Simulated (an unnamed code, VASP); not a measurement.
**AlGa3N4: VASP beside the unnamed code**

```
Al Ga N
1.0
     4.46763    0.00000    0.00000
     0.00000    4.46763    0.00000
     0.00000    0.00000    4.46763
Al Ga N
1 3 4
Direct
  0.00000 0.00000 0.00000
  0.48417 0.51583 0.00000
  0.48417 0.01583 0.50000
  0.98417 0.51583 0.50000
  0.75503 0.75503 0.24497
  0.75503 0.24497 0.75503
  0.24497 0.75503 0.75503
  0.24497 0.24497 0.24497
```

Change from the starting cell: all Ga atoms moved -0.100 Å, as atom 2 along Cartesian [1 -1 0].

Alike in both runs: task single point; functional PBEsol; k mesh 6 × 6 × 6; occupations gaussian, width 0.05 eV; no spin polarisation.

|  | VASP | unnamed code |
| --- | --- | --- |
| version | VASP 6.6.1 | unnamed code |
| potentials or method | VASP PAW PBE potentials, release 64 (Al, Ga_d, N) | scalar-relativistic, plane waves, PAW |
| plane-wave cutoff (eV) | 520 | 420 |
| valence electrons in the cell | 62 | 62 |

The unnamed code gave:

| Item | Value |
| --- | --- |
| gap on the k mesh at the Fermi level (eV) | 2.09 |
| least direct gap on the mesh (eV) | 2.09 |
| pressure (GPa) | 0.8 |
| traceless stress, the component that is largest in VASP (GPa) | 3.37 |
| rms of the force components (eV/Å) | 0.682 |

Task: Estimate VASP's values.

Result: gap on the k mesh at the Fermi level (eV): 2.11; least direct gap on the mesh (eV): 2.11; pressure (GPa): 0.6; traceless stress, the component that is largest in VASP (GPa): 3.28; rms of the force components (eV/Å): 0.674.

VASP's potentials were made for PBE, not for PBEsol. Atom by atom the forces differ by 0.010 eV/Å (rms over components). The functional is the same, so the differences come from potentials, cutoffs and numerics.

How long it took:

|  | VASP | unnamed code |
| --- | --- | --- |
| wall time | not given | 29 s |
| run on | 1 core | 2 threads |
| processor | virtual AMD Turin | Intel Xeon at 2.5 GHz (Skylake/Cascade Lake) |
| launch command | `mpirun -np 1 vasp_std > vasp.out` | `dft run input.yaml --threads 2 --pin off --max-ram 5120MiB --backend cpu --events-out ev --progress --plain --runs-dir out` |

Each run was timed once on a shared host, so it is rough. A time includes anything else that the run computed. The unnamed code was a development build. These times show the scale of the cost.
